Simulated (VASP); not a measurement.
# CaIrC4N4 (P4/mmm) in VASP: notebook, part 2 of 2

VASP 6.6.1. The steps go on from the part before.

## 3. Single point, PBE, collinear spin

This run uses another cell than the first one, of 28.81 Å³/atom.

INCAR reads:

```
SYSTEM = CaIrC4N4
PREC     = Accurate       ! precision mode
ENCUT    = 520            ! plane-wave cutoff, eV
EDIFF    = 1E-6           ! SCF threshold, eV
ISMEAR   = 0              ! smearing method
SIGMA    = 0.1            ! smearing width, eV
LREAL    = .FALSE.        ! projectors in reciprocal space
LASPH    = .TRUE.         ! aspherical terms in the spheres
NELM     = 150            ! most SCF steps
ALGO     = Normal         ! electronic algorithm
ISIF     = 2              ! what is computed and relaxed
LWAVE    = .FALSE.        ! write WAVECAR
LCHARG   = .FALSE.        ! write CHGCAR
ISPIN    = 2              ! spin polarisation
MAGMOM   = 0 1 0 0 0 0 0 0 0 0 ! initial moments
LORBIT   = 11             ! projections on sites
LMAXMIX  = 4              ! l up to which the mixer works
GGA      = PE             ! functional
NBANDS   = 42             ! bands
```

KPOINTS reads:

```
Automatic mesh
0
G
  2 2 4
  0 0 0
```

POSCAR reads:

```
CaIrC4N4
1.0
    7.8101464185      0.0000000000      0.0000000000
    0.0000000000      7.8101464185      0.0000000000
    0.0000000000      0.0000000000      4.7234414672
Ca Ir C N
1 1 4 4
Direct
    0.5000000000      0.5000000000      0.0000000000
    0.0000000000      0.0000000000      0.0000000000
    0.1810204789      0.8189795211      0.0000000000
    0.8189795211      0.1810204789      0.0000000000
    0.1810204789      0.1810204789      0.0000000000
    0.8189795211      0.8189795211      0.0000000000
    0.2870654504      0.7129345496      0.0000000000
    0.7129345496      0.2870654504      0.0000000000
    0.2870654504      0.2870654504      0.0000000000
    0.7129345496      0.7129345496      0.0000000000
```

Potentials or basis: VASP PAW PBE potentials, release 64 (Ca_sv, Ir, C, N).

Launch:

```sh
$ cat potpaw_PBE.64/Ca_sv/POTCAR potpaw_PBE.64/Ir/POTCAR potpaw_PBE.64/C/POTCAR potpaw_PBE.64/N/POTCAR > POTCAR
$ mpirun -np 1 vasp_std > vasp.out
```

OUTCAR:

```text
SYSTEM = CaIrC4N4
   PREC = Accurate
   ENCUT = 520
   EDIFF = 1E-6
   ISMEAR = 0
   LREAL = .FALSE.
   LASPH = .TRUE.
   NELM = 150
   ISIF = 2
   ISPIN = 2
   LORBIT = 11
   GGA = PE

 ion  position               nearest neighbor table
   1  0.500  0.500  0.000-   7 2.35   8 2.35   9 2.35  10 2.35
   2  0.000  0.000  0.000-   3 2.00   4 2.00   5 2.00   6 2.00
   3  0.181  0.819  0.000-   7 1.17   2 2.00
   4  0.819  0.181  0.000-   8 1.17   2 2.00
   5  0.181  0.181  0.000-   9 1.17   2 2.00
   6  0.819  0.819  0.000-  10 1.17   2 2.00
   7  0.287  0.713  0.000-   3 1.17   1 2.35
   8  0.713  0.287  0.000-   4 1.17   1 2.35
   9  0.287  0.287  0.000-   5 1.17   1 2.35
  10  0.713  0.713  0.000-   6 1.17   1 2.35

  LATTYP: Found a simple tetragonal cell.
 ALAT       =     7.8101464185
 C/A-ratio  =     0.6047827037

  Lattice vectors:

 A1 = (   7.8101464185,   0.0000000000,   0.0000000000)
 A2 = (   0.0000000000,   7.8101464185,   0.0000000000)
 A3 = (   0.0000000000,   0.0000000000,   4.7234414672)

Analysis of symmetry for initial positions (statically):
=====================================================================
 Subroutine PRICEL returns:
 Original cell was already a primitive cell.

 Routine SETGRP: Setting up the symmetry group for a
 simple tetragonal supercell.

 Subroutine GETGRP returns: Found 16 space group operations
 (whereof 16 operations were pure point group operations)
 out of a pool of 16 trial point group operations.

The static configuration has the point symmetry D_4h.

Analysis of symmetry for dynamics (positions and initial velocities):
=====================================================================
 Subroutine PRICEL returns:
 Original cell was already a primitive cell.

 Routine SETGRP: Setting up the symmetry group for a
 simple tetragonal supercell.

 Subroutine GETGRP returns: Found 16 space group operations
[... 562 lines left out ...]
      5     -19.0718      1.00000
      6     -18.9634      1.00000
[... 367 lines left out ...]
     38       4.0761      0.00000
     39       4.2497      0.00000
 [bands above 39 left out]

------------------------ aborting loop because EDIFF is reached ----------------------------------------

  FORCE on cell =-STRESS in cart. coord.  units (eV):
  Direction    XX          YY          ZZ          XY          YZ          ZX
  --------------------------------------------------------------------------------------
  -------------------------------------------------------------------------------------
  Total        1.0529609      1.0529609      0.5226015      0.0000000      0.0000000     -0.0000000
  in kB        5.8552565      5.8552565      2.9060582      0.0000000      0.0000000     -0.0000000
  external PRESSURE =       4.8721904 kB  Pullay stress =       0.0000000 kB

 VOLUME and BASIS-vectors are now :
 -----------------------------------------------------------------------------
  energy-cutoff  :      520.00
  volume of cell :      288.12
      direct lattice vectors                 reciprocal lattice vectors
     7.810146418  0.000000000  0.000000000     0.128038573  0.000000000  0.000000000
     0.000000000  7.810146418  0.000000000     0.000000000  0.128038573  0.000000000
     0.000000000  0.000000000  4.723441467     0.000000000  0.000000000  0.211710044

 POSITION                                       TOTAL-FORCE (eV/Angst)
 -----------------------------------------------------------------------------------
      3.90507      3.90507      0.00000         0.000000      0.000000     -0.000000
      0.00000      0.00000      0.00000         0.000000      0.000000     -0.000000
      1.41380      6.39635      0.00000        -0.220953      0.220953     -0.000000
      6.39635      1.41380      0.00000         0.220953     -0.220953      0.000000
      1.41380      1.41380      0.00000        -0.220953     -0.220953     -0.000000
      6.39635      6.39635      0.00000         0.220953      0.220953     -0.000000
      2.24202      5.56812      0.00000         0.244965     -0.244965      0.000000
      5.56812      2.24202      0.00000        -0.244965      0.244965     -0.000000
      2.24202      2.24202      0.00000         0.244965      0.244965     -0.000000
      5.56812      5.56812      0.00000        -0.244965     -0.244965     -0.000000
 -----------------------------------------------------------------------------------
    total drift:                                0.000000      0.000000     -0.000000

  FREE ENERGIE OF THE ION-ELECTRON SYSTEM (eV)
  ---------------------------------------------------
  free  energy   TOTEN  =       -80.6554887806 eV

  energy  without entropy=      -80.6477843258  energy(sigma->0) =      -80.65163655

 total charge

# of ion       s       p       d       tot
------------------------------------------
    1        2.027   5.870   0.203   8.100
    2        0.665   0.821   7.030   8.517
    3        0.952   1.649   0.000   2.601
    4        0.952   1.649   0.000   2.601
    5        0.952   1.649   0.000   2.601
    6        0.952   1.649   0.000   2.601
    7        1.307   2.584   0.000   3.891
    8        1.307   2.584   0.000   3.891
    9        1.307   2.584   0.000   3.891
   10        1.307   2.584   0.000   3.891
--------------------------------------------------
tot         11.725  23.623   7.234  42.582

 magnetization (x)

# of ion       s       p       d       tot
------------------------------------------
    1        0.000  -0.000  -0.001  -0.001
    2        0.110   0.006   0.744   0.861
    3       -0.002  -0.003   0.000  -0.005
    4       -0.002  -0.003   0.000  -0.005
    5       -0.002  -0.003   0.000  -0.005
    6       -0.002  -0.003   0.000  -0.005
    7       -0.000   0.000   0.000   0.000
    8       -0.000   0.000   0.000   0.000
    9       -0.000   0.000   0.000   0.000
   10       -0.000   0.000   0.000   0.000
--------------------------------------------------
tot          0.104  -0.005   0.743   0.842
```

OSZICAR:

```text
N       E                     dE             d eps       ncg     rms          rms(c)
DAV:   1     0.436611891542E+03    0.43661E+03   -0.23798E+04  1536   0.110E+03
DAV:   2    -0.359499540347E+02   -0.47256E+03   -0.44858E+03  1854   0.290E+02
[... 10 lines left out ...]
DAV:  13    -0.806555141765E+02   -0.18397E-02   -0.14643E-03  1718   0.211E-01    0.131E-01
DAV:  14    -0.806554436130E+02    0.70563E-04   -0.32599E-04  1864   0.932E-02    0.640E-02
DAV:  15    -0.806555124878E+02   -0.68875E-04   -0.18797E-04  1654   0.739E-02    0.319E-02
DAV:  16    -0.806554968657E+02    0.15622E-04   -0.40844E-05  1738   0.366E-02    0.221E-02
DAV:  17    -0.806554916275E+02    0.52382E-05   -0.18165E-05  1678   0.240E-02    0.109E-02
DAV:  18    -0.806554891397E+02    0.24878E-05   -0.42804E-06  1604   0.115E-02    0.492E-03
DAV:  19    -0.806554887806E+02    0.35912E-06   -0.69552E-07  1400   0.517E-03
   1 F= -.80655489E+02 E0= -.80651637E+02  d E =-.770445E-02  mag=     0.9999
```

stdout:

```text
POSCAR found type information on POSCAR CaIrC N
 POSCAR found :  4 types and      10 ions
 scaLAPACK will be used
 LDA part: xc-table for (Slater+PW92), standard interpolation
 POSCAR, INCAR and KPOINTS ok, starting setup
 FFT: planning ... GRIDC
 FFT: planning ... GRID_SOFT
 FFT: planning ... GRID
 WAVECAR not read
 entering main loop
```

It took 9 min on 1 thread of Intel Xeon (Emerald Rapids), shared host; peak memory 0.57 GiB.

What came out:

| Item | Value |
| --- | --- |
| Free energy | -80.6555 eV |
| Pressure | 0.5 GPa |
| Largest force | 0.346 eV/Å |
| Band gap on the k mesh | 0.15 eV (least direct gap 0.16 eV) |
| Net moment | 1.00 μB per cell |
| Site moments | Ca -0.00; Ir +0.86; C -0.01; N +0.00 μB |
| Valence electrons inside the program's atomic spheres | Ca 8.10; Ir 8.52; C 2.60; N 3.89 |

Forces on the atoms (eV/Å):
```
Ca   0.000  0.000  0.000
Ir   0.000  0.000  0.000
C   -0.221  0.221  0.000
C    0.221 -0.221  0.000
C   -0.221 -0.221  0.000
C    0.221  0.221  0.000
N    0.245 -0.245  0.000
N   -0.245  0.245  0.000
N    0.245  0.245  0.000
N   -0.245 -0.245  0.000
```

Caveat: spin-orbit coupling is left out, which moves the levels of the heavy elements. A k mesh can miss the band edges.
